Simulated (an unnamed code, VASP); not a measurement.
**One calculation of AlSnH4, two programs**

```
CELL_PARAMETERS angstrom
4.05608 0.00000 0.00000
0.00000 4.05608 0.00000
0.00000 0.00000 6.48650
ATOMIC_POSITIONS crystal
Al 0.00000 0.00000 0.00000
Sn 0.50000 0.50000 0.50000
H 0.00000 0.00000 0.68419
H 0.50000 0.00000 0.00000
H 0.00000 0.50000 0.00000
H 0.00000 0.00000 0.31581
```

Alike in both runs: task relaxation of cell and atoms; functional PBE; k mesh 4 × 4 × 4; occupations gaussian, width 0.1 eV; no spin polarisation.

```csv
,VASP,unnamed code
version,VASP 6.6.1,unnamed code
potentials or method,"VASP PAW PBE potentials, release 64 (Al, Sn_d, H), cutoff 600 eV","scalar-relativistic, plane waves, PAW"
valence electrons in the cell,21,21
```

```tsv
	VASP	unnamed code	unnamed code less VASP
gap on the k mesh at the Fermi level, each at its own relaxed structure (eV)	none	none	-
relaxed volume (Å³/atom)	11.27	11.49	+0.220
relaxed length of the cell vector where the two differ most in proportion (Å)	5.845	5.964	+0.1195
```

A gap of «none» marks a metal or a gap that the smearing closes.

The k mesh is coarse, so the values compare programs but aren't converged. Noted on VASP's run: the volume moved by over 15 %.

Time and hardware:

|  | VASP | unnamed code |
| --- | --- | --- |
| wall time | not given | 19 s |
| run on | 1 core | 1 thread |
| processor | Intel Xeon 8259CL | AMD EPYC 7R43 (Zen 3) |
| launch command | `mpirun -np 1 vasp_std > vasp.out` | `dft run input.yaml --threads 1 --pin off --max-ram 2048MiB --backend cpu --events-out ev --progress --plain --runs-dir out` |

Each run was timed once on a shared host, so it is rough. The unnamed code's time covers its whole relaxation, of 7 steps. The unnamed code was a development build.
